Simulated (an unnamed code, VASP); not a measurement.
One calculation of Pb3Se, two programs

```xyz
8
Lattice="8.5996 0.0000 0.0000 -4.2998 7.4475 0.0000 0.0000 0.0000 5.6902" Properties=species:S:1:pos:R:3 pbc="T T T"
Pb    2.6379    1.5230    2.8451
Pb    5.9617    1.5230    2.8451
Pb    0.0000    3.0459    2.8451
Pb    4.2998    4.4015    2.8451
Pb   -1.6619    5.9245    2.8451
Pb    1.6619    5.9245    2.8451
Se    0.0000    0.0000    1.4166
Se    0.0000    0.0000    4.2737
```

Alike in both runs: task relaxation of cell and atoms; functional PBE; k mesh 3 × 3 × 4; occupations gaussian, width 0.1 eV; no spin polarisation.

|  | VASP | unnamed code |
| --- | --- | --- |
| version | VASP 6.6.1 | unnamed code |
| potentials or method | VASP PAW PBE potentials, release 64 (Pb_d, Se) | scalar-relativistic, plane waves, PAW |
| plane-wave cutoff (eV) | 600 | 420 |
| valence electrons in the cell | 96 | 116 |

```tsv
	VASP	unnamed code	unnamed code less VASP
gap on the k mesh at the Fermi level, each at its own relaxed structure (eV)	none	none	-
relaxed volume (Å³/atom)	43.55	43.52	-0.034
relaxed length of the cell vector where the two differ most in proportion (Å)	5.393	5.388	-0.0048
```

A gap of «none» marks a metal or a gap that the smearing closes. VASP's potentials hold 96 valence electrons a cell and the unnamed code's 116, so a difference there can come from the potentials and not from the codes.

Spin-orbit coupling is off throughout.

Run times:

|  | VASP | unnamed code |
| --- | --- | --- |
| wall time | not given | 104 s |
| run on | 1 core | 1 thread |
| processor | Intel Xeon 6975P-C (Granite Rapids) | Arm Neoverse V1 |
| launch command | `mpirun -np 1 vasp_std > vasp.out` | `dft run input.yaml --threads 1 --pin off --max-ram 2560MiB --backend cpu --events-out ev --progress --plain --runs-dir out` |

Each time is that of a single run on a host shared with other jobs, which can slow it. The unnamed code's time covers its whole relaxation, of 5 steps. The unnamed code was a development build.
